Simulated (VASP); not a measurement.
# Cl (Pm-3m) in VASP: notebook

The runs below take Cl through relaxation of cell and atoms, single point, with PBE.

Everything below comes from runs of VASP 6.6.1. Logs are shortened: lines on timing, memory, paths and dates and some standing lists are left out, and cuts for length are marked.

## (1) The cell of the first run

Symmetry: Pm-3m, No. 221, cubic system. Conventional cell: a = 2.496 Å, b = 2.496 Å, c = 2.496 Å, α = 90.00°, β = 90.00°, γ = 90.00°. Cl (site symmetry m-3m) has 6 Cl at 2.50 Å within 3.3 Å.

## (2) Relaxation of cell and atoms, PBE, target pressure 26 GPa, at which the enthalpy is minimised

Input file INCAR:

```
SYSTEM = Cl
ALGO     = Normal         ! electronic algorithm
EDIFF    = 1E-7           ! SCF threshold, eV
EDIFFG   = -0.005         ! ionic threshold
ENCUT    = 500            ! plane-wave cutoff, eV
GGA      = PE             ! functional
GGA_COMPAT= .FALSE.      
IBRION   = 2              ! ionic algorithm
ISIF     = 3              ! what is computed and relaxed
ISMEAR   = -1             ! smearing method
LASPH    = .TRUE.         ! aspherical terms in the spheres
LCHARG   = .FALSE.        ! write CHGCAR
LREAL    = .FALSE.        ! projectors in reciprocal space
LWAVE    = .FALSE.        ! write WAVECAR
NELM     = 120            ! most SCF steps
NELMIN   = 4            
NSW      = 60             ! ionic steps
PREC     = Accurate       ! precision mode
PSTRESS  = 260.0        
SIGMA    = 0.05           ! smearing width, eV
```

Input file KPOINTS:

```
k-points
0
G
  15 15 15
  0 0 0
```

Input file POSCAR:

```
Cl
1.0
    2.4958887066      0.0000000000      0.0000000000
    0.0000000000      2.4958887066      0.0000000000
    0.0000000000      0.0000000000      2.4958887066
Cl
1
Direct
    0.0000000000      0.0000000000      0.0000000000
```

Potentials or basis: VASP PAW PBE potentials, release 64 (Cl).

The run is started by

```console
$ cat potpaw_PBE.64/Cl/POTCAR > POTCAR
$ mpirun -np 1 vasp_std > vasp.out
```

OUTCAR:

```text
SYSTEM = Cl
   EDIFF = 1E-7
   EDIFFG = -0.005
   ENCUT = 500
   GGA = PE
   IBRION = 2
   ISIF = 3
   ISMEAR = -1
   LASPH = .TRUE.
   LREAL = .FALSE.
   NELM = 120
   NELMIN = 4
   NSW = 60
   PREC = Accurate
   PSTRESS = 260.0

 ion  position               nearest neighbor table
   1  0.000  0.000  0.000-

  LATTYP: Found a simple cubic cell.
 ALAT       =     2.4958887066

  Lattice vectors:

 A1 = (   2.4958887066,   0.0000000000,   0.0000000000)
 A2 = (   0.0000000000,   2.4958887066,   0.0000000000)
 A3 = (   0.0000000000,   0.0000000000,   2.4958887066)

Analysis of symmetry for initial positions (statically):
=====================================================================
 Subroutine PRICEL returns:
 Original cell was already a primitive cell.

 Routine SETGRP: Setting up the symmetry group for a
 simple cubic supercell.

 Subroutine GETGRP returns: Found 48 space group operations
 (whereof 48 operations were pure point group operations)
 out of a pool of 48 trial point group operations.

The static configuration has the point symmetry O_h .

Analysis of symmetry for dynamics (positions and initial velocities):
=====================================================================
 Subroutine PRICEL returns:
 Original cell was already a primitive cell.

 Routine SETGRP: Setting up the symmetry group for a
 simple cubic supercell.

 Subroutine GETGRP returns: Found 48 space group operations
 (whereof 48 operations were pure point group operations)
 out of a pool of 48 trial point group operations.

The dynamic configuration has the point symmetry O_h .

 Subroutine INISYM returns: Found 48 space group operations
 (whereof 48 operations are pure point group operations),
 and found     1 'primitive' translations

----------------------------------------------------------------------------------------

                                     Primitive cell

  volume of cell :      15.5480

  direct lattice vectors                    reciprocal lattice vectors
     2.495888707  0.000000000  0.000000000     0.400658891  0.000000000  0.000000000
     0.000000000  2.495888707  0.000000000     0.000000000  0.400658891  0.000000000
     0.000000000  0.000000000  2.495888707     0.000000000  0.000000000  0.400658891

  length of vectors
     2.495888707  2.495888707  2.495888707     0.400658891  0.400658891  0.400658891

  position of ions in fractional coordinates (direct lattice)
     0.000000000  0.000000000  0.000000000

  ion indices of the primitive-cell ions
   primitive index   ion index
                 1           1

----------------------------------------------------------------------------------------

 KPOINTS: k-points

Automatic generation of k-mesh.
 Grid dimensions read from file:
 generate k-points for:   15   15   15

 Generating k-lattice:

  Cartesian coordinates                     Fractional coordinates (reciprocal lattice)
     0.026710593  0.000000000  0.000000000     0.066666667  0.000000000  0.000000000
     0.000000000  0.026710593  0.000000000     0.000000000  0.066666667  0.000000000
     0.000000000  0.000000000  0.026710593     0.000000000  0.000000000  0.066666667

  Length of vectors
     0.026710593  0.026710593  0.026710593

  Shift w.r.t. Gamma in fractional coordinates (k-lattice)
     0.000000000  0.000000000  0.000000000

 Subroutine IBZKPT returns following result:
 ===========================================

 Found    120 irreducible k-points:

 Following reciprocal coordinates:
            Coordinates               Weight
  0.000000  0.000000  0.000000      1.000000
  0.066667  0.000000  0.000000      6.000000
  0.133333  0.000000  0.000000      6.000000
  0.200000  0.000000  0.000000      6.000000
  0.266667  0.000000  0.000000      6.000000
  0.333333  0.000000  0.000000      6.000000
[... 16 lines left out ...]
  0.266667  0.200000  0.000000     24.000000
  0.333333  0.200000  0.000000     24.000000
 [... further k-points ...]
   k-points           NKPTS =    120   k-points in BZ     NKDIM =    120   number of bands    NBANDS=      7
   number of dos      NEDOS =    301   number of ions     NIONS =      1
   total plane-waves  NPLWV =   5832
   dimension x,y,z NGX =    18 NGY =   18 NGZ =   18
   dimension x,y,z NGXF=    36 NGYF=   36 NGZF=   36
   ions per type =               1
   NGX,Y,Z   is equivalent  to a cutoff of  11.99, 11.99, 11.99 a.u.
   NGXF,Y,Z  is equivalent  to a cutoff of  23.98, 23.98, 23.98 a.u.
 SYSTEM =  Cl
   PREC   = accura    normal or accurate (medium, high low for compatibility)
   ISTART =      0    job   : 0-new  1-cont  2-samecut
   ICHARG =      2    charge: 1-file 2-atom 10-const
   ISPIN  =      1    spin polarized calculation?
   LNONCOLLINEAR =      F non collinear calculations
   LSORBIT =      F    spin-orbit coupling
   LASPH  =      T    aspherical Exc in radial PAW
   ENCUT  =  500.0 eV  36.75 Ry    6.06 a.u.   4.55  4.55  4.55*2*pi/ulx,y,z
   NELM   =    120;   NELMIN=  4; NELMDL= -5     # of ELM steps
   EDIFF  = 0.1E-06   stopping-criterion for ELM
   LREAL  =      F    real-space projection
   EDIFFG = -.5E-02   stopping-criterion for IOM
   NSW    =     60    number of steps for IOM
   IBRION =      2    ionic relax: 0-MD 1-quasi-New 2-CG
   NFREE  =      1    steps in history (QN), initial steepest desc. (CG)
   ISIF   =      3    stress and relaxation
   ISYM   =      2    0-nonsym 1-usesym 2-fastsym
   POTIM  = 0.5000    time-step for ionic-motion
   TEBEG  =    0.0;   TEEND  =   0.0 temperature during run
   PSTRESS=  260.0 pullay stress
   NELECT =       7.0000    total number of electrons
   NUPDOWN=      -1.0000    fix difference up-down
   EMIN   =  10.00;   EMAX   =-10.00  energy-range for DOS
   EFERMI =   0.00;   METHOD = LEGACY
   ISMEAR =    -1;   SIGMA  =   0.05  broadening in eV -4-tet -1-fermi 0-gaus
   EFERMI_NEDOS =   21; number of points for ismear=-14 and -15
   IALGO  =     38    algorithm
   IMIX   =      4    mixing-type and parameters
     AMIX     =   0.40;   BMIX     =  1.00
     AMIX_MAG =   1.60;   BMIX_MAG =  1.00
  volume/ion in A,a.u.               =      15.55       104.92
  Fermi-wavevector in a.u.,A,eV,Ry     =   1.254726  2.371089 21.420166  1.574338
  Thomas-Fermi vector in A             =   2.388517
   LORBIT       =      0    0 simple, 1 ext, 2 COOP (PROOUT), +10 PAW based schemes
   GGA     = PE    functional components
   LHFCALC =     F    Hartree Fock is set to
   AEXX    =    0.0000 exact exchange contribution
   IVDW    =     0    specifies the selected vdW correction
   LEPSILON=     F    determine dielectric tensor
   LRPA    =     F    only Hartree local field effects (RPA)
 conjugate gradient relaxation of ions
 non-spin polarized calculation
  energy-cutoff  :      500.00
  volume of cell :       15.55
 maximum number of plane-waves:       413
   NGX =  9   NGY =  9   NGZ =  9

--------------------------------------- Ionic step        1  -------------------------------------------

 number of electron       7.0000000 magnetization

 Free energy of the ion-electron system (eV)
  ---------------------------------------------------
  ext. energy  EPLUGINS =         0.00000000
  ---------------------------------------------------
  free energy    TOTEN  =        -0.53661347 eV

  energy without entropy =       -0.53119341  energy(sigma->0) =       -0.53390344

------------------------ aborting loop because EDIFF is reached ----------------------------------------

  FORCE on cell =-STRESS in cart. coord.  units (eV):
  Direction    XX          YY          ZZ          XY          YZ          ZX
  --------------------------------------------------------------------------------------
  -------------------------------------------------------------------------------------
  Total        3.7674225      3.7674225      3.7674225     -0.0000000     -0.0000000      0.0000000
  in kB      388.2212084    388.2212084    388.2212084     -0.0000000     -0.0000000      0.0000000
  external PRESSURE =     128.2212084 kB  Pullay stress =     260.0000000 kB

 VOLUME and BASIS-vectors are now :
 -----------------------------------------------------------------------------
  energy-cutoff  :      500.00
  volume of cell :       15.55
      direct lattice vectors                 reciprocal lattice vectors
     2.495888707  0.000000000  0.000000000     0.400658891  0.000000000  0.000000000
     0.000000000  2.495888707  0.000000000     0.000000000  0.400658891  0.000000000
     0.000000000  0.000000000  2.495888707     0.000000000  0.000000000  0.400658891
[... 81 lines left out ...]
  FREE ENERGIE OF THE ION-ELECTRON SYSTEM (eV)
  ---------------------------------------------------
  free  energy   TOTEN  =        -0.7930345144 eV

  energy  without entropy=       -0.7867839723  energy(sigma->0) =       -0.78990924

  enthalpy is  TOTEN    =         1.9390545594 eV   P V=        2.7320890738

--------------------------------------- Ionic step        4  -------------------------------------------

 number of electron       6.9999997 magnetization

 Free energy of the ion-electron system (eV)
  ---------------------------------------------------
  ext. energy  EPLUGINS =         0.00000000
  ---------------------------------------------------
  free energy    TOTEN  =        -0.78876554 eV

  energy without entropy =       -0.78253315  energy(sigma->0) =       -0.78564935

 E-fermi :   5.9542     XC(G=0): -10.5149

 val. band max:        5.9165316344   @ k =   0.4000   0.3333   0.1333
 cond. band min:       5.9798363668   @ k =   0.3333   0.0667   0.0000
 fundamental gap:      0.0633047324
 Fermi energy:         5.9542219448

 k-point     1 :       0.0000    0.0000    0.0000
  band No.  band energies     occupation
      1     -12.7763      2.00000
      2       5.6691      1.99335
      3       5.6691      1.99335
      4       5.6691      1.99335
      5      14.7361      0.00000
      6      14.7361      0.00000
      7      15.3577      0.00000

 k-point     2 :       0.0667    0.0000    0.0000
  band No.  band energies     occupation
      1     -12.7088      2.00000
      2       5.1169      2.00000
      3       5.7104      1.98488
      4       5.7104      1.98488
      5      14.8020      0.00000
      6      15.1076      0.00000
      7      15.7440      0.00000
[... 201 lines left out ...]
 k-point    23 :       0.2667    0.2000    0.0000
  band No.  band energies     occupation
      1     -11.2137      2.00000
      2       1.2290      2.00000
      3       3.0305      2.00000
      4       6.5623      0.00001
      5      16.4905      0.00000
      6      17.5477      0.00000
      7      21.1748      0.00000

 k-point    24 :       0.3333    0.2000    0.0000
  band No.  band energies     occupation
      1     -10.7708      2.00000
      2      -0.0845      2.00000
      3       3.3544      2.00000
      4       6.7821      0.00000
      5      16.0897      0.00000
      6      17.5311      0.00000
      7      21.6560      0.00000

 [... further k-points ...]

------------------------ aborting loop because EDIFF is reached ----------------------------------------

  FORCE on cell =-STRESS in cart. coord.  units (eV):
  Direction    XX          YY          ZZ          XY          YZ          ZX
  --------------------------------------------------------------------------------------
  -------------------------------------------------------------------------------------
  Total        2.7276176      2.7276176      2.7276176     -0.0000000      0.0000000     -0.0000000
  in kB      259.9825539    259.9825539    259.9825539     -0.0000000      0.0000000     -0.0000000
  external PRESSURE =      -0.0174461 kB  Pullay stress =     260.0000000 kB

 VOLUME and BASIS-vectors are now :
 -----------------------------------------------------------------------------
  energy-cutoff  :      500.00
  volume of cell :       16.81
      direct lattice vectors                 reciprocal lattice vectors
     2.561631305 -0.000000000  0.000000000     0.390376241  0.000000000 -0.000000000
    -0.000000000  2.561631305 -0.000000000     0.000000000  0.390376241  0.000000000
     0.000000000 -0.000000000  2.561631305    -0.000000000  0.000000000  0.390376241

 POSITION                                       TOTAL-FORCE (eV/Angst)
 -----------------------------------------------------------------------------------
      0.00000      0.00000      0.00000        -0.000000      0.000000      0.000000
 -----------------------------------------------------------------------------------
    total drift:                               -0.000000      0.000000      0.000000

  FREE ENERGIE OF THE ION-ELECTRON SYSTEM (eV)
  ---------------------------------------------------
  free  energy   TOTEN  =        -0.7887655394 eV

  energy  without entropy=       -0.7825331517  energy(sigma->0) =       -0.78564935

  enthalpy is  TOTEN    =         1.9390351299 eV   P V=        2.7278006693

 reached required accuracy - stopping structural energy minimisation
```

Run time: 19 s. Hardware: 1 thread of Intel Xeon (Emerald Rapids), shared host; peak memory 0.12 GiB.

Results:

| Quantity | Value |
| --- | --- |
| Free energy | -0.7888 eV |
| Relaxed volume | 16.81 Å³/atom |
| Relaxed cell | a = 2.562 Å, b = 2.562 Å, c = 2.562 Å, α = 90.00°, β = 90.00°, γ = 90.00° |
| Space group after relaxing (to 0.1 Å) | Pm-3m (No. 221) |
| Energy change on relaxing (the run minimises the enthalpy) | -252.2 meV/atom |
| Ionic steps | 4 |
| Pressure after relaxing | 26.0 GPa |
| Band gap on the k mesh | zero (an odd number of electrons rules out a gap without spin polarisation) |

The path:
```tsv
step	energy change (eV)	largest force (eV/Å)	pressure (GPa)	volume (Å³)
1	0.0000	0.0000	38.82	15.55
2	-0.4631	0.0000	14.42	18.52
3	-0.2564	0.0000	25.79	16.84
4	-0.2522	0.0000	26.00	16.81
```

Final structure:
```yaml
crystal:
  lattice:
    - [2.56163, 0.00000, 0.00000]
    - [0.00000, 2.56163, 0.00000]
    - [0.00000, 0.00000, 2.56163]
  atoms:
    - { symbol: Cl, position: [0.00000, 0.00000, 0.00000] }
```

Levels at points of the mesh, in eV from the Fermi level:
```tsv
k point	band 1	band 2	band 3	band 4	band 5	band 6	band 7
(0.00, 0.00, 0.00)	-18.73	-0.29	-0.29	-0.29	8.78	8.78	9.40
```

Caveat: the cell is relaxed towards a set pressure, so the run minimises the enthalpy, not the energy; an odd number of electrons without spin polarisation forces a metal; a magnetic or distorted state may lie lower.

## (3) Single point, PBE

This run uses another cell than the first one, of 16.84 Å³/atom.

Input file INCAR:

```
PREC = Accurate
ENCUT = 500
EDIFF = 1E-6
ISMEAR = -1
SIGMA = 0.05
LREAL = False
LASPH = True
NELM = 120
ALGO = Normal
ISIF = 2
LWAVE = False
LCHARG = False
GGA = PE
NBANDS = 10
GGA_COMPAT = False
```

Input file KPOINTS:

```
Automatic mesh
0
Gamma
  15 15 15
```

Input file POSCAR:

```
Cl
1.0
    2.5632851396      0.0000000000      0.0000000000
    0.0000000000      2.5632851396      0.0000000000
    0.0000000000      0.0000000000      2.5632851396
Cl
1
Direct
    0.0000000000      0.0000000000      0.0000000000
```

Potentials or basis: VASP PAW PBE potentials, release 64 (Cl).

The run is started by

```console
$ cat potpaw_PBE.64/Cl/POTCAR > POTCAR
$ mpirun -np 1 vasp_std > vasp.out
```

Wall time 10 s (1 thread of Intel Xeon 8481C, shared host); peak memory 0.13 GiB.

Results (log left out):

```
Free energy            : -0.7951 eV
Pressure               : 25.8 GPa
Band gap on the k mesh : zero (an odd number of electrons rules out a gap without spin polarisation)
```

Levels at points of the mesh, in eV from the Fermi level:
```csv
k point,band 1,band 2,band 3,band 4,band 5,band 6,band 7,band 8
"(0.00, 0.00, 0.00)",-18.71,-0.28,-0.28,-0.28,8.79,8.79,9.40,22.53
```

Caveat: the cell stands under pressure; an odd number of electrons without spin polarisation forces a metal; a magnetic or distorted state may lie lower.

The gap in the log of VASP goes by the Fermi energy; the results here count the filled bands.